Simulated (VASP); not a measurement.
# CaO: single point with HSE06

Crystal: CaO.

```
CELL_PARAMETERS angstrom
0.00000 2.39755 2.39755
2.39755 0.00000 2.39755
2.39755 2.39755 0.00000
ATOMIC_POSITIONS crystal
Ca 0.00000 0.00000 0.00000
O 0.50000 0.50000 0.50000
```

```
Program                            : VASP 6.6.1
Task                               : single point
Functional                         : HSE06
Potentials or basis                : VASP PAW PBE potentials, release 64 (Ca_sv, O)
Cutoff                             : 520 eV
k mesh                             : 4 × 4 × 4
Occupations                        : gaussian, width 0.01 eV
Spin                               : no spin polarisation
Dipole correction                  : no
Grid for exact exchange (PRECFOCK) : Normal
Further INCAR settings             : ALGO = Normal; EDIFF = 1e-06; NBANDS = 15
Share of exact exchange            : 0.25
Screening parameter                : 0.2079 1/Å
```

```yaml
Pressure: 1.0 GPa
Band_gap_on_the_k_mesh: 5.29 eV (least direct gap 5.72 eV)
```

Levels at points of the mesh, in eV from the valence-band top:
```tsv
k point	band 6	band 7	band 8	band 9	band 10	band 11
(0.00, 0.00, 0.00)	0.00	0.00	0.00	6.29	8.21	8.21
(0.50, 0.00, 0.00)	-2.83	-1.27	-1.27	9.07	10.12	10.64
(0.50, 0.50, 0.00)	-1.44	-0.42	-0.42	5.29	10.20	11.18
```

It took 3.1 min on 1 thread of Intel(R) Xeon(R) Platinum 8488C (Sapphire Rapids), on a shared host, peak memory 0.25 GiB.

Caveat: the k points lie up to 0.57 Å⁻¹ apart; the PAW data sets were made with another functional, which shifts forces and pressure a little. A k mesh can miss the band edges.
